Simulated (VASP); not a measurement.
# PtSO in VASP: further runs

The runs below take PtSO through single point, with r2SCAN.

All numbers are computed with VASP 6.6.1; they aren't measurements. Logs are shortened: lines on timing, memory, paths and dates and some standing lists are left out, and cuts for length are marked.

**1. The cell of the first run**

The cell holds a slab with vacuum, 3 atoms: a = 3.341 Å, b = 3.341 Å, c = 18.391 Å, α = 90.00°, β = 90.00°, γ = 120.00°.

**2. Single point, r2SCAN**

Contents of POSCAR:

```
PtSO
1.0
    3.3411720769      0.0000000000      0.0000000000
   -1.6705860384      2.8935398970      0.0000000000
    0.0000000000      0.0000000000     18.3910000000
Pt O S
1 1 1
Direct
    0.0000000000      0.0000000000      0.4982518966
    0.3333333333      0.6666666667      0.5650042791
    0.3333333333      0.6666666667      0.4349957209
```

Contents of INCAR.step1:

```
PREC = Accurate
ENCUT = 580
ISMEAR = -1
SIGMA = 0.02
LREAL = False
LASPH = True
NELM = 120
LDIPOL = True
IDIPOL = 3
DIPOL = 0.5 0.5 0.499
NBANDS = 18
EFIELD = -0.2
GGA = PE
ALGO = Normal
EDIFF = 1E-5
LWAVE = True
LCHARG = False
GGA_COMPAT = False
NELMDL = -8
```

Contents of INCAR.step2:

```
PREC = Accurate
ENCUT = 580
EDIFF = 1E-6
ISMEAR = -1
SIGMA = 0.02
LREAL = False
LASPH = True
NELM = 120
ALGO = Normal
ISIF = 2
LWAVE = False
LCHARG = False
LDIPOL = True
IDIPOL = 3
DIPOL = 0.5 0.5 0.499
METAGGA = R2SCAN
LMIXTAU = True
NBANDS = 18
EFIELD = -0.2
ISTART = 1
GGA_COMPAT = False
```

Contents of KPOINTS:

```
regular mesh
0
Gamma
  12 12 1
```

Potentials or basis: VASP PAW PBE potentials, release 64 (Pt, O, S).

Started as:

```sh
> cat potpaw_PBE.64/Pt/POTCAR potpaw_PBE.64/O/POTCAR potpaw_PBE.64/S/POTCAR > POTCAR
> cp INCAR.step1 INCAR
> mpirun -np 1 vasp_std > vasp.out
> cp INCAR.step2 INCAR
> mpirun -np 1 vasp_std > vasp.out
```

OUTCAR:

```text
PREC = Accurate
   ENCUT = 580
   EDIFF = 1E-6
   ISMEAR = -1
   LREAL = False
   LASPH = True
   NELM = 120
   ISIF = 2
   METAGGA = R2SCAN
   ISTART = 1

 ion  position               nearest neighbor table
   1  0.000  0.000  0.498-   3 2.25   3 2.25   3 2.25   2 2.29   2 2.29   2 2.29
   2  0.333  0.667  0.565-   1 2.29   1 2.29   1 2.29
   3  0.333  0.667  0.435-   1 2.25   1 2.25   1 2.25

  LATTYP: Found a hexagonal cell.
 ALAT       =     3.3411720769
 C/A-ratio  =     5.5043558298

  Lattice vectors:

 A1 = (   3.3411720769,   0.0000000000,   0.0000000000)
 A2 = (  -1.6705860384,   2.8935398970,   0.0000000000)
 A3 = (   0.0000000000,   0.0000000000,  18.3910000000)

Analysis of symmetry for initial positions (statically):
=====================================================================
 Subroutine PRICEL returns:
 Original cell was already a primitive cell.

 Routine SETGRP: Setting up the symmetry group for a
 hexagonal supercell.

 Subroutine GETGRP returns: Found  6 space group operations
 (whereof  6 operations were pure point group operations)
 out of a pool of 24 trial point group operations.

The static configuration has the point symmetry C_3v.

Analysis of symmetry for dynamics (positions and initial velocities):
=====================================================================
 An external electric field (EFIELD) may reduce the allowed symmetry operations
 Subroutine PRICEL returns:
 Original cell was already a primitive cell.

 Routine SETGRP: Setting up the symmetry group for a
 hexagonal supercell.

 Subroutine GETGRP returns: Found  6 space group operations
 (whereof  6 operations were pure point group operations)
 out of a pool of 24 trial point group operations.

The dynamic configuration has the point symmetry C_3v.

 Subroutine INISYM returns: Found  6 space group operations
 (whereof  6 operations are pure point group operations),
 and found     1 'primitive' translations

----------------------------------------------------------------------------------------

                                     Primitive cell

  volume of cell :     177.8008

  direct lattice vectors                    reciprocal lattice vectors
     3.341172077  0.000000000  0.000000000     0.299296168  0.172798723  0.000000000
    -1.670586038  2.893539897  0.000000000     0.000000000  0.345597447  0.000000000
     0.000000000  0.000000000 18.391000000     0.000000000  0.000000000  0.054374422

  length of vectors
     3.341172077  3.341172077 18.391000000     0.345597447  0.345597447  0.054374422

  position of ions in fractional coordinates (direct lattice)
     0.000000000  0.000000000  0.498251897
     0.333333333  0.666666667  0.565004279
     0.333333333  0.666666667  0.434995721

  ion indices of the primitive-cell ions
   primitive index   ion index
                 1           1
                 2           2
                 3           3

----------------------------------------------------------------------------------------

 KPOINTS: regular mesh

Automatic generation of k-mesh.
 Grid dimensions read from file:
 generate k-points for:   12   12    1

 Generating k-lattice:

  Cartesian coordinates                     Fractional coordinates (reciprocal lattice)
     0.024941347  0.014399894  0.000000000     0.083333333 -0.000000000  0.000000000
     0.000000000  0.028799787  0.000000000     0.000000000  0.083333333  0.000000000
     0.000000000  0.000000000  0.054374422     0.000000000  0.000000000  1.000000000

  Length of vectors
     0.028799787  0.028799787  0.054374422

  Shift w.r.t. Gamma in fractional coordinates (k-lattice)
     0.000000000  0.000000000  0.000000000

 Subroutine IBZKPT returns following result:
 ===========================================

 Found     19 irreducible k-points:

 Following reciprocal coordinates:
            Coordinates               Weight
  0.000000  0.000000  0.000000      1.000000
  0.083333  0.000000  0.000000      6.000000
  0.166667  0.000000  0.000000      6.000000
  0.250000  0.000000  0.000000      6.000000
  0.333333  0.000000  0.000000      6.000000
  0.416667  0.000000  0.000000      6.000000
[... 11 lines left out ...]
  0.333333  0.250000  0.000000     12.000000
  0.333333  0.333333  0.000000      2.000000
   k-points           NKPTS =     19   k-points in BZ     NKDIM =     19   number of bands    NBANDS=     18
   number of dos      NEDOS =    301   number of ions     NIONS =      3
   total plane-waves  NPLWV = 112896
   dimension x,y,z NGX =    28 NGY =   28 NGZ =  144
   dimension x,y,z NGXF=    56 NGYF=   56 NGZF=  288
   ions per type =               1   1   1
   NGX,Y,Z   is equivalent  to a cutoff of  13.93, 13.93, 13.02 a.u.
   NGXF,Y,Z  is equivalent  to a cutoff of  27.86, 27.86, 26.03 a.u.
 SYSTEM =  unknown system
   PREC   = accura    normal or accurate (medium, high low for compatibility)
   ISTART =      1    job   : 0-new  1-cont  2-samecut
   ICHARG =      0    charge: 1-file 2-atom 10-const
   ISPIN  =      1    spin polarized calculation?
   LNONCOLLINEAR =      F non collinear calculations
   LSORBIT =      F    spin-orbit coupling
   LASPH  =      T    aspherical Exc in radial PAW
   ENCUT  =  580.0 eV  42.63 Ry    6.53 a.u.   6.56  6.56 36.11*2*pi/ulx,y,z
   NELM   =    120;   NELMIN=  2; NELMDL=  0     # of ELM steps
   EDIFF  = 0.1E-05   stopping-criterion for ELM
   LREAL  =      F    real-space projection
   EDIFFG = 0.1E-04   stopping-criterion for IOM
   NSW    =      0    number of steps for IOM
   IBRION =     -1    ionic relax: 0-MD 1-quasi-New 2-CG
   NFREE  =      0    steps in history (QN), initial steepest desc. (CG)
   ISIF   =      2    stress and relaxation
   ISYM   =      2    0-nonsym 1-usesym 2-fastsym
   POTIM  = 0.5000    time-step for ionic-motion
   TEBEG  =    0.0;   TEEND  =   0.0 temperature during run
   PSTRESS=    0.0 pullay stress
   NELECT =      22.0000    total number of electrons
   NUPDOWN=      -1.0000    fix difference up-down
   EMIN   =  10.00;   EMAX   =-10.00  energy-range for DOS
   EFERMI =   0.00;   METHOD = LEGACY
   ISMEAR =    -1;   SIGMA  =   0.02  broadening in eV -4-tet -1-fermi 0-gaus
   EFERMI_NEDOS =   21; number of points for ismear=-14 and -15
   IALGO  =     38    algorithm
   IMIX   =      4    mixing-type and parameters
     AMIX     =   0.40;   BMIX     =  1.00
     AMIX_MAG =   1.60;   BMIX_MAG =  1.00
  volume/ion in A,a.u.               =      59.27       399.95
  Fermi-wavevector in a.u.,A,eV,Ry     =   0.815776  1.541594  9.054558  0.665491
  Thomas-Fermi vector in A             =   1.925925
   LORBIT       =      0    0 simple, 1 ext, 2 COOP (PROOUT), +10 PAW based schemes
   METAGGA = R2SCAN    functional components
   LHFCALC =     F    Hartree Fock is set to
   AEXX    =    0.0000 exact exchange contribution
   IVDW    =     0    specifies the selected vdW correction
   LEPSILON=     F    determine dielectric tensor
   LRPA    =     F    only Hartree local field effects (RPA)
 non-spin polarized calculation
  energy-cutoff  :      580.00
  volume of cell :      177.80
 maximum number of plane-waves:      5713
 NGX is ok and might be reduce to    28
   NGX = 13   NGY = 13   NGZ = 73

 number of electron      22.0000002 magnetization

 dipolmoment           0.000000      0.000000      0.139449 electrons x Angstroem

 Free energy of the ion-electron system (eV)
  ---------------------------------------------------
  ext. energy  EPLUGINS =         0.00000000
  ---------------------------------------------------
  free energy    TOTEN  =       -64.35807220 eV

  energy without entropy =      -64.35807218  energy(sigma->0) =      -64.35807219

 E-fermi :  -3.0156     XC(G=0):  -3.3916

 val. band max:       -3.3275339784   @ k =   0.0833   0.0833   0.0000
 cond. band min:      -2.7060062523   @ k =   0.1667   0.1667   0.0000
 fundamental gap:      0.6215277261
 Fermi energy:        -3.0156467753

 k-point     1 :       0.0000    0.0000    0.0000
  band No.  band energies     occupation
      1     -21.9325      2.00000
      2     -18.9155      2.00000
      3     -10.4649      2.00000
      4      -9.9266      2.00000
      5      -9.9266      2.00000
      6      -7.9627      2.00000
[... 10 lines left out ...]
     17       4.0704      0.00000
     18       4.6462      0.00000

 k-point     2 :       0.0833    0.0000    0.0000
  band No.  band energies     occupation
      1     -21.8954      2.00000
      2     -18.8795      2.00000
      3     -10.4057      2.00000
      4      -9.9966      2.00000
      5      -9.8683      2.00000
      6      -8.0038      2.00000
[... 10 lines left out ...]
     17       4.3871      0.00000
     18       4.7540      0.00000

 k-point     3 :       0.1667    0.0000    0.0000
  band No.  band energies     occupation
      1     -21.7958      2.00000
      2     -18.7733      2.00000
      3     -10.4547      2.00000
      4      -9.9435      2.00000
      5      -9.7263      2.00000
      6      -8.0685      2.00000
[... 10 lines left out ...]
     17       4.9786      0.00000
     18       5.0499      0.00000

 k-point     4 :       0.2500    0.0000    0.0000
  band No.  band energies     occupation
      1     -21.6655      2.00000
      2     -18.6081      2.00000
      3     -10.7377      2.00000
      4      -9.5987      2.00000
      5      -9.5961      2.00000
      6      -8.0486      2.00000
[... 270 lines left out ...]
      4      -9.9949      2.00000
      5      -8.9211      2.00000
      6      -7.7391      2.00000
[... 10 lines left out ...]
     17       5.1914      0.00000
     18       6.0664      0.00000

 k-point    18 :       0.3333    0.2500    0.0000
  band No.  band energies     occupation
      1     -21.3886      2.00000
      2     -18.1066      2.00000
      3     -10.9208      2.00000
      4     -10.0411      2.00000
      5      -8.8435      2.00000
      6      -7.5911      2.00000
[... 10 lines left out ...]
     17       5.9091      0.00000
     18       6.6578      0.00000

 k-point    19 :       0.3333    0.3333    0.0000
  band No.  band energies     occupation
      1     -21.3744      2.00000
      2     -18.0736      2.00000
      3     -10.8821      2.00000
      4     -10.0634      2.00000
      5      -8.7067      2.00000
      6      -7.8227      2.00000
[... 10 lines left out ...]
     17       6.6683      0.00000
     18       6.8076      0.00000

------------------------ aborting loop because EDIFF is reached ----------------------------------------

 vacuum level on the upper side and lower side of the slab       (xc-potential included)         3.010        -3.105

  FORCE on cell =-STRESS in cart. coord.  units (eV):
  Direction    XX          YY          ZZ          XY          YZ          ZX
  --------------------------------------------------------------------------------------
  -------------------------------------------------------------------------------------
  Total        0.0976772      0.0976772     -0.0074355      0.0000000      0.0000000     -0.0000000
  in kB        0.8801773      0.8801773     -0.0670019      0.0000000      0.0000000     -0.0000000
  external PRESSURE =       0.5644509 kB  Pullay stress =       0.0000000 kB

 VOLUME and BASIS-vectors are now :
 -----------------------------------------------------------------------------
  energy-cutoff  :      580.00
  volume of cell :      177.80
      direct lattice vectors                 reciprocal lattice vectors
     3.341172077  0.000000000  0.000000000     0.299296168  0.172798723  0.000000000
    -1.670586038  2.893539897  0.000000000     0.000000000  0.345597447  0.000000000
     0.000000000  0.000000000 18.391000000     0.000000000  0.000000000  0.054374422

 POSITION                                       TOTAL-FORCE (eV/Angst)
 -----------------------------------------------------------------------------------
      0.00000      0.00000      9.16335         0.000000     -0.000000     -0.026906
     -0.00000      1.92903     10.39099         0.000000     -0.000000      0.011519
     -0.00000      1.92903      8.00001        -0.000000      0.000000      0.015387
 -----------------------------------------------------------------------------------
    total drift:                               -0.000000      0.000001      0.001066

  FREE ENERGIE OF THE ION-ELECTRON SYSTEM (eV)
  ---------------------------------------------------
  free  energy   TOTEN  =       -64.3580721956 eV

  energy  without entropy=      -64.3580721797  energy(sigma->0) =      -64.35807219

 vacuum level on the upper side and lower side of the slab         6.200         0.011
```

Wall time 5.1 min (1 thread of AMD EPYC 7R13 (Zen 3), shared host); peak memory 0.38 GiB.

What came out:

```
Free energy            : -64.3581 eV
Largest force          : 0.027 eV/Å
Band gap on the k mesh : 0.62 eV (least direct gap 0.84 eV)
```

Forces on the atoms (eV/Å):
```
Pt   0.000  0.000 -0.027
O    0.000  0.000  0.012
S    0.000  0.000  0.015
```

Caveat: the PAW data sets were made with another functional, which shifts forces and pressure a little; spin-orbit coupling is left out, which moves the levels of the heavy elements.

[end of part 1 of 2]
